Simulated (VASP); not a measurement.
# Ga2O3 (P-3m1) in VASP: vibrations by perturbation theory with PBEsol

Aim: the vibrations by perturbation theory of Ga2O3 with PBEsol.

Program: VASP 6.6.1. These are calculated values, not measurements. Logs are shortened: lines on timing, memory, paths and dates and some standing lists are left out, and cuts for length are marked.

## Step 1: The cell of the first run

It takes space group P-3m1 (No. 164, trigonal). Conventional cell: a = 2.993 Å, b = 2.993 Å, c = 6.996 Å, α = 90.00°, β = 90.00°, γ = 120.00°. Within 2.5 Å of Ga (site symmetry 3m) lie 6 O at 1.88 to 2.22 Å. Within 3.0 Å of O (site symmetry -3m) lie 6 Ga at 2.22 Å and 12 O at 2.74 to 2.99 Å. Within 2.5 Å of O (site symmetry 3m) lie 3 Ga at 1.88 Å.

## Step 2: Vibrations by perturbation theory, PBEsol

File INCAR:

```
SYSTEM = Ga2O3
PREC = Accurate
ENCUT = 520
EDIFF = 1E-8
ISMEAR = 0
SIGMA = 0.01
LREAL = .False.
LASPH = .True.
NELM = 80
ALGO = Normal
ISIF = 2
LWAVE = .False.
LCHARG = .False.
GGA = PS
IBRION = 8
NSW = 1
LEPSILON = .True.
```

File KPOINTS:

```
Automatic mesh
0
Gamma
  9 9 4
  0 0 0
```

File POSCAR:

```
Ga2O3
1.0
    2.9928036924      0.0000000000      0.0000000000
   -1.4964018462      2.5918440261      0.0000000000
    0.0000000000      0.0000000000      6.9956666551
Ga O
2 3
Direct
    0.3333333333      0.6666666667      0.1994346921
    0.6666666667      0.3333333333      0.8005653079
    0.0000000000      0.0000000000      0.0000000000
    0.3333333333      0.6666666667      0.6959936415
    0.6666666667      0.3333333333      0.3040063585
```

Potentials or basis: VASP PAW PBE potentials, release 64 (Ga_d, O).

Run with:

```bash
> cat potpaw_PBE.64/Ga_d/POTCAR potpaw_PBE.64/O/POTCAR > POTCAR
> mpirun -np 1 vasp_std > vasp.out
```

OUTCAR:

```text
SYSTEM = Ga2O3
   PREC = Accurate
   ENCUT = 520
   EDIFF = 1E-8
   ISMEAR = 0
   LREAL = .False.
   LASPH = .True.
   NELM = 80
   ISIF = 2
   GGA = PS
   IBRION = 8
   NSW = 1
   LEPSILON = .True.

 ion  position               nearest neighbor table
   1  0.333  0.667  0.199-   5 1.88   5 1.88   5 1.88   3 2.22   3 2.22   3 2.22
   2  0.667  0.333  0.801-   4 1.88   4 1.88   4 1.88   3 2.22   3 2.22   3 2.22
   3  0.000  0.000  0.000-   1 2.22   2 2.22   1 2.22   2 2.22   2 2.22   1 2.22
   4  0.333  0.667  0.696-   2 1.88   2 1.88   2 1.88
   5  0.667  0.333  0.304-   1 1.88   1 1.88   1 1.88

  LATTYP: Found a hexagonal cell.
 ALAT       =     2.9928036924
 C/A-ratio  =     2.3374959984

  Lattice vectors:

 A1 = (   2.9928036924,   0.0000000000,   0.0000000000)
 A2 = (  -1.4964018462,   2.5918440261,   0.0000000000)
 A3 = (   0.0000000000,   0.0000000000,   6.9956666551)

Analysis of symmetry for initial positions (statically):
=====================================================================
 Subroutine PRICEL returns:
 Original cell was already a primitive cell.

 Routine SETGRP: Setting up the symmetry group for a
 hexagonal supercell.

 Subroutine GETGRP returns: Found 12 space group operations
 (whereof 12 operations were pure point group operations)
 out of a pool of 24 trial point group operations.

The static configuration has the point symmetry D_3d.
[... 1006 lines left out ...]
          X           Y           Z          XY          YZ          ZX
  --------------------------------------------------------------------------------
  x    -0.00000    -0.00000     0.00000     7.27071     0.00000   -11.56115
  y     7.27071    -7.27071     0.00000     0.00000   -12.06348     0.00000
  z   -10.41838   -10.41838   -10.80605     0.00000     0.00000     0.00000

 SECOND DERIVATIVES (NOT SYMMETRIZED)
 ------------------------------------
               1X          1Y          1Z          2X          2Y          2Z          3X          3Y          3Z          4X          4Y          4Z          5X          5Y          5Z
  1X   -12.892295    0.000000    0.000000    0.552497    0.000000    0.000000   -0.901505    0.000000    0.000000    0.111578    0.000000    0.000000   13.129725    0.000000    0.000000
  1Y     0.000000  -12.892295    0.000000    0.000000    0.552497   -0.000000    0.000000   -0.901505    0.000000    0.000000    0.111578    0.000000    0.000000   13.129725    0.000000
  1Z    -0.000000    0.000000  -17.277591    0.000000    0.000000    6.642045    0.000000    0.000000    3.745421    0.000000    0.000000   -2.566353    0.000000    0.000000    9.456478
  2X     0.552497    0.000000    0.000000  -12.892295    0.000000    0.000000   -0.901505    0.000000    0.000000   13.129725    0.000000    0.000000    0.111578    0.000000    0.000000
  2Y     0.000000    0.552497   -0.000000    0.000000  -12.892295    0.000000    0.000000   -0.901505    0.000000    0.000000   13.129725    0.000000    0.000000    0.111578    0.000000
  2Z     0.000000    0.000000    6.642045   -0.000000    0.000000  -17.277591    0.000000    0.000000    3.745421    0.000000    0.000000    9.456478    0.000000    0.000000   -2.566353
  3X    -0.908916    0.000000    0.000000   -0.908916    0.000000    0.000000    0.189480    0.000000    0.000000    0.814177    0.000000    0.000000    0.814177    0.000000    0.000000
  3Y     0.000000   -0.908916    0.000000    0.000000   -0.908916    0.000000    0.000000    0.189480    0.000000    0.000000    0.814177    0.000000    0.000000    0.814177    0.000000
  3Z    -0.000000   -0.000000    3.831794    0.000000   -0.000000    3.831794   -0.000000    0.000000  -13.864978   -0.000000    0.000000    3.100695   -0.000000    0.000000    3.100695
  4X     0.108599    0.000000    0.000000   13.124965    0.000000    0.000000    0.816868    0.000000    0.000000  -14.246093    0.000000    0.000000    0.195661    0.000000    0.000000
  4Y     0.000000    0.108599   -0.000000    0.000000   13.124965    0.000000    0.000000    0.816868   -0.000000    0.000000  -14.246093    0.000000    0.000000    0.195661    0.000000
  4Z     0.000000   -0.000000   -2.626064    0.000000   -0.000000    9.401356    0.000000   -0.000000    3.197505    0.000000    0.000000  -11.802810    0.000000    0.000000    1.830014
  5X    13.124965    0.000000    0.000000    0.108599    0.000000    0.000000    0.816868    0.000000    0.000000    0.195661    0.000000    0.000000  -14.246093    0.000000    0.000000
  5Y     0.000000   13.124965    0.000000    0.000000    0.108599   -0.000000    0.000000    0.816868   -0.000000    0.000000    0.195661    0.000000    0.000000  -14.246093    0.000000
  5Z     0.000000   -0.000000    9.401356    0.000000   -0.000000   -2.626064    0.000000   -0.000000    3.197505    0.000000    0.000000    1.830014    0.000000    0.000000  -11.802810

 Eigenvectors and eigenvalues of the dynamical matrix
 ----------------------------------------------------

   1 f  =   16.207647 THz   101.835651 2PiTHz  540.628919 cm-1    67.029413 meV
             X         Y         Z           dx          dy          dz
     -0.000000  1.727896  1.395179    -0.285798    0.000000   -0.000000
      1.496402  0.863948  5.600488     0.285798   -0.000000    0.000000
      0.000000  0.000000  0.000000    -0.000000   -0.000000    0.000000
     -0.000000  1.727896  4.868940    -0.646776    0.000001   -0.000000
      1.496402  0.863948  2.126727     0.646776   -0.000001    0.000000
[... 105 lines left out ...]
  15 f/i=    2.188060 THz    13.747986 2PiTHz   72.985823 cm-1     9.049085 meV
             X         Y         Z           dx          dy          dz
     -0.000000  1.727896  1.395179     0.203627   -0.000021   -0.000000
      1.496402  0.863948  5.600488     0.203627   -0.000021   -0.000000
      0.000000  0.000000  0.000000    -0.956314    0.000098   -0.000000
     -0.000000  1.727896  4.868940     0.035600   -0.000004   -0.000000
      1.496402  0.863948  2.126727     0.035600   -0.000004   -0.000000

--------------------------------------------------------------------------------------------------------

 MACROSCOPIC STATIC DIELECTRIC TENSOR IONIC CONTRIBUTION
 ------------------------------------------------------
           3.424870     0.000000     0.000000
           0.000000     3.424870     0.000000
           0.000000     0.000000     2.814512
 ------------------------------------------------------

 ELASTIC MODULI CONTR FROM IONIC RELAXATION (kBar)
 Direction    XX          YY          ZZ          XY          YZ          ZX
 --------------------------------------------------------------------------------
 XX       -1357.2161    370.1313   -670.4232     -0.0000      8.7631     -0.0000
 YY         370.1313  -1357.2161   -670.4232      0.0000     -8.7631     -0.0000
 ZZ        -670.4232   -670.4232  -1934.0867     -0.0000     -0.0000     -0.0000
 XY          -0.0000      0.0000     -0.0000   -863.6737     -0.0000    171.1341
 YZ           8.7631     -8.7631     -0.0000     -0.0000   -784.0898     -0.0000
 ZX          -0.0000     -0.0000     -0.0000    171.1341     -0.0000   -592.5108
 --------------------------------------------------------------------------------

 PIEZOELECTRIC TENSOR IONIC CONTR  for field in x, y, z        (C/m^2)
          XX          YY          ZZ          XY          YZ          ZX
  --------------------------------------------------------------------------------
  x    -0.00000     0.00000     0.00000    -0.00000    -0.00000    -0.00000
  y    -0.00000     0.00000     0.00000    -0.00000    -0.00000    -0.00000
  z     0.00000     0.00000     0.00000     0.00000    -0.00000     0.00000
```

Wall time 36 min (1 thread of Intel Xeon 8259CL, shared host); peak memory 0.68 GiB.

Results:

```yaml
Electronic_dielectric_tensor_diagonal: 4.33, 4.33, 3.33
Born_charges_mean_of_the_diagonal: Ga +2.94; O -2.28, -1.81 (each value once) e
Highest_phonon_frequency_at_Γ_LO-TO_splitting_left_out: 541 cm⁻¹
Most_unstable_mode: 73i cm⁻¹
```

Phonon frequencies in cm⁻¹ (negative: imaginary):
```csv
q point,frequencies
"(0.000, 0.000, 0.000)",-73 -73 0 1 1 75 75 206 402 531 534 538 538 541 541
```

Electronic dielectric tensor:
```
4.33 0.00 0.00
0.00 4.33 0.00
0.00 0.00 3.33
```

Born effective charge tensors (e):
atom 1, Ga
```
3.36 0.00 0.00
0.00 3.36 0.00
0.00 0.00 2.11
```
atom 2, Ga
```
3.36 0.00 0.00
0.00 3.36 0.00
0.00 0.00 2.11
```
atom 3, O
```
-2.56  0.00  0.00
 0.00 -2.56  0.00
 0.00  0.00 -1.72
```
atom 4, O
```
-2.08  0.00  0.00
 0.00 -2.08  0.00
 0.00  0.00 -1.25
```
atom 5, O
```
-2.08  0.00  0.00
 0.00 -2.08  0.00
 0.00  0.00 -1.25
```

Caveat: some modes are imaginary.
